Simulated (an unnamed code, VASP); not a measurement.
# AlCu: VASP beside the unnamed code

```
Cu Al
1.0
     0.00000    2.23857    2.23857
     2.23857    0.00000    2.23857
     2.23857    2.23857    0.00000
Cu Al
1 1
Direct
  0.00000 0.00000 0.00000
  0.50000 0.50000 0.50000
```

Change from the starting cell: volume scaled by 0.72, PAW files.

Alike in both runs: task single point; functional r2SCAN; k mesh 13 × 13 × 13; occupations fermi-dirac, width 0.08 eV; no spin polarisation.

|  | VASP | unnamed code |
| --- | --- | --- |
| version | VASP 6.6.1 | unnamed code |
| potentials or method | VASP PAW PBE potentials, release 64 (Cu, Al) | PAW with the unnamed code's default frozen-core files, scalar-relativistic |
| plane-wave cutoff (eV) | 520 | 500 |
| valence electrons in the cell | 14 | 22 |

The unnamed code gave:

| Quantity | Value |
| --- | --- |
| pressure (GPa) | 59.7 |

Question: Estimate VASP's values.

Answer: Pressure (GPa): 59.2.

VASP's potentials were made for PBE, not for r2SCAN. Both programs put the cell under a high pressure, so it lies far from rest at this level. With one functional, cell and mesh, what is left measures potentials, basis and numerics. VASP's potentials hold 14 valence electrons a cell and the unnamed code's 22, so a difference there can come from the potentials and not from the codes.

Run times:

- unnamed code: 4.1 s of wall time on 1 thread of an Arm Neoverse V2, started by `dft run input.yaml --threads 1 --pin off --max-ram 2048MiB --backend cpu --events-out ev --progress --plain --runs-dir out`.

Each run was timed once on a host shared with other jobs, which can slow it. A run may also have computed things that aren't shown. The unnamed code was a development build. These times show the scale of the cost.
